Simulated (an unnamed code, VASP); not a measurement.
**ZnCd2SeS2: VASP beside the unnamed code**

```
Zn Cd Se S
1.0
     5.23878    0.00000    0.00000
    -2.61939    4.53692    0.00000
     0.00000    0.00000    5.16260
Zn Cd Se S
1 2 1 2
Direct
  0.00000 0.00000 0.00000
  0.33333 0.66667 0.50000
  0.66667 0.33333 0.50000
  0.00000 0.00000 0.50000
  0.33333 0.66667 0.00000
  0.66667 0.33333 0.00000
```

Alike in both runs: functional PBE; k mesh 3 × 3 × 2; occupations gaussian, width 0.15 eV; no spin polarisation.

The unnamed code relaxed the structure, and its values are those at the end. VASP's run is a single point on that final structure, the one shown.

|  | VASP | unnamed code |
| --- | --- | --- |
| version | VASP 6.6.1 | unnamed code |
| potentials or method | VASP PAW PBE potentials, release 64 (Zn, Cd, Se, S) | scalar-relativistic, plane waves, PAW |
| plane-wave cutoff (eV) | 500 | 420 |
| valence electrons in the cell | 54 | 80 |

|  | VASP | unnamed code | unnamed code less VASP |
| --- | --- | --- | --- |
| gap on the k mesh at the Fermi level (eV) | none | none | - |
| pressure (GPa) | 0.7 | 0.4 | -0.29 |

A gap of «none» marks a metal or a gap that the smearing closes. VASP's potentials hold 54 valence electrons a cell and the unnamed code's 80, so a difference there can come from the potentials and not from the codes.

The k mesh is coarse, so the values compare programs but aren't converged.

Time and hardware:

|  | VASP | unnamed code |
| --- | --- | --- |
| wall time | not given | 28 s |
| run on | 1 core | 1 thread |
| processor | AMD EPYC 7R13 | Intel Xeon Platinum 8488C (Sapphire Rapids) |
| launch command | `mpirun -np 1 vasp_std > vasp.out` | `dft run input.yaml --threads 1 --pin off --max-ram 2560MiB --backend cpu --events-out ev --progress --plain --runs-dir out` |

Each run was timed once on a shared host, so it is rough. The unnamed code's time covers its whole relaxation, of 9 steps. The unnamed code was a development build.
